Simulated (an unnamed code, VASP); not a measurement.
Ge: VASP beside the unnamed code

File POSCAR:

```
Ge
1.0
   -2.5734902219      2.5734902219      1.4090864226
    2.5734902219     -2.5734902219      1.4090864226
    2.5734902219      2.5734902219     -1.4090864226
Ge
2
Direct
    0.2500000000      0.7500000000      0.5000000000
    0.5000000000      0.5000000000      0.0000000000
```

INCAR.step1

```
  PREC = Accurate
  ENCUT = 550
  ISMEAR = 0
  SIGMA = 0.15
  LREAL = False
  LASPH = True
  NELM = 120
  NBANDS = 21
  GGA = PE
  ALGO = Normal
  EDIFF = 1E-5
  LWAVE = True
  LCHARG = False
  GGA_COMPAT = False
  KPAR = 4
```

Contents of INCAR.step2:

```
  PREC = Accurate
  ENCUT = 550
  EDIFF = 1E-6
  ISMEAR = 0
  SIGMA = 0.15
  LREAL = False
  LASPH = True
  NELM = 120
  ALGO = Normal
  ISIF = 2
  LWAVE = False
  LCHARG = True
  METAGGA = R2SCAN
  LMIXTAU = True
  LVHAR = True
  NBANDS = 21
  ISTART = 1
  GGA_COMPAT = False
  KPAR = 4
```

The input KPOINTS:

```
regular mesh
0
Gamma
  26 26 26
```

Input for the unnamed code:

```yaml
crystal:
  lattice:
    - [-2.5734902219, 2.5734902219, 1.4090864226]
    - [2.5734902219, -2.5734902219, 1.4090864226]
    - [2.5734902219, 2.5734902219, -1.4090864226]
  atoms:
    - { symbol: Ge, position: [0.25, 0.75, 0.5] }
    - { symbol: Ge, position: [0.5, 0.5, 0.0] }
basis:
  ecutwfc: 500
kpoints:
  mp_grid: { grid: [26, 26, 26] }
hamiltonian:
  xc: r2scan
scf:
  occupations: { method: gaussian, width: 0.15 }
output:
  forces: true
  stress: true
  eigenvalues: true
```

Alike in both runs: task single point; functional r2SCAN; k mesh 26 × 26 × 26; occupations gaussian, width 0.15 eV; no spin polarisation.

```csv
,VASP,unnamed code
version,VASP 6.6.1,unnamed code
potentials or method,"VASP PAW PBE potentials, release 64 (Ge_d)","scalar-relativistic, plane waves, PAW"
plane-wave cutoff (eV),550,500
valence electrons in the cell,28,28
```

VASP gave:

```
gap on the k mesh at the Fermi level (eV)                     : none
pressure (GPa)                                                : -0.2
traceless stress, the component that is largest in VASP (GPa) : 0.37
```

Question: What did the unnamed code give for the same quantities?

Answer: gap on the k mesh at the Fermi level (eV): none; pressure (GPa): 0.0; traceless stress, the component that is largest in VASP (GPa): 0.39.

VASP's potentials were made for PBE, not for r2SCAN. A gap of «none» marks a metal or a gap that the smearing closes. The functional is the same, so the differences come from potentials, cutoffs and numerics.

Cost of the runs:

|  | VASP | unnamed code |
| --- | --- | --- |
| wall time | not given | 150 s |
| run on | 4 cores (one MPI rank each) | 1 thread |
| processor | virtual AMD Turin | Intel Xeon at 2.5 GHz (Skylake/Cascade Lake) |
| launch command | `mpirun -np 4 vasp_std > vasp.out` | `dft run input.yaml --threads 1 --pin off --max-ram 2560MiB --backend cpu --events-out ev --progress --plain --runs-dir out` |

Each time is that of a single run on a shared host, so it is rough. A run may also have computed things that aren't shown. The unnamed code was a development build.
